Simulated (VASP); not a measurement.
Here is a VASP 6.6.1 calculation.

Contents of INCAR:

```
ALGO     = Normal         # electronic algorithm
EDIFF    = 1E-6           # SCF threshold, eV
ENCUT    = 520            # plane-wave cutoff, eV
GGA      = CA             # functional
ISIF     = 2              # what is computed and relaxed
ISMEAR   = -1             # smearing method
LASPH    = T              # aspherical terms in the spheres
LCHARG   = F              # write CHGCAR
LREAL    = F              # projectors in reciprocal space
LWAVE    = F              # write WAVECAR
NBANDS   = 18             # bands
NELM     = 60             # most SCF steps
PREC     = Accurate       # precision mode
SIGMA    = 0.08           # smearing width, eV
```

File KPOINTS:

```
k-points
0
Gamma
  5 5 5
```

Contents of POSCAR:

```
Sb2Au
1.0
    0.0000000000      3.3280000000      3.3280000000
    3.3280000000      0.0000000000      3.3280000000
    3.3280000000      3.3280000000      0.0000000000
Sb Au
2 1
Direct
    0.2575700120      0.2539726563      0.2480970553
    0.7314313401      0.7602441406      0.7501101262
    0.0033910757     -0.0115731671      0.0087606671
```

Potentials or basis: VASP PAW LDA potentials, release 64 (Sb, Au).

Run with:

```sh
$ cat potpaw_LDA.64/Sb/POTCAR potpaw_LDA.64/Au/POTCAR > POTCAR
$ mpirun -np 1 vasp_std > vasp.out
```

Question: Estimate the pressure.

Answer: 3.7 GPa.

Question: What does it give for the largest force?

Answer: 0.392 eV/Å.

Stress tensor (GPa, compression positive):
```
 3.80 -0.43 -0.43
-0.43  3.69  0.07
-0.43  0.07  3.75
```

A run of the LDA single point behind this (3 atoms in its input) needed 24 s of wall time on one MPI rank of Intel Xeon 6975P-C (Granite Rapids). The host was shared with other jobs, which can slow a run.
